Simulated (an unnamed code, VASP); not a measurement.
**One calculation of AgCl, two programs**

```
Ag Cl
1.0
     3.89662    0.00000    0.00000
     0.00000    3.89662    0.00000
     0.00000    0.00000   20.14787
Ag Cl
2 2
Direct
  0.00000 0.00000 0.19853
  0.50000 0.50000 0.33376
  0.50000 0.50000 0.19853
  0.00000 0.00000 0.33988
```

Alike in both runs: task single point; functional PBE; dispersion D3(BJ); k mesh 7 × 7 × 1; occupations gaussian, width 0.05 eV; no spin polarisation.

|  | VASP | unnamed code |
| --- | --- | --- |
| version | VASP 6.6.1 | unnamed code |
| potentials or method | VASP PAW PBE potentials, release 64 (Ag, Cl) | scalar-relativistic, plane waves, PAW |
| plane-wave cutoff (eV) | 400 | 420 |
| valence electrons in the cell | 36 | 52 |

|  | VASP | unnamed code | unnamed code less VASP |
| --- | --- | --- | --- |
| gap on the k mesh at the Fermi level (eV) | 1.15 | 1.16 | +0.007 |
| least direct gap on the mesh (eV) | 2.59 | 2.59 | +0.005 |
| rms of the force components (eV/Å) | 0.107 | 0.106 | -0.0007 |

VASP's potentials hold 36 valence electrons a cell and the unnamed code's 52, so a difference there can come from the potentials and not from the codes.

How long it took:

|  | VASP | unnamed code |
| --- | --- | --- |
| wall time | not given | 9.7 s |
| run on | 1 core | 1 thread |
| processor | Intel Xeon 8259CL | Intel Xeon Platinum 8259CL (Skylake/Cascade Lake) |
| launch command | `mpirun -np 1 vasp_std > vasp.out` | `dft run input.yaml --threads 1 --pin off --max-ram 3072MiB --backend cpu --events-out ev --progress --plain --runs-dir out` |

Each run was timed once on a shared host, so it is rough. A run may also have computed things that aren't shown. The unnamed code was a development build. These times show the scale of the cost.
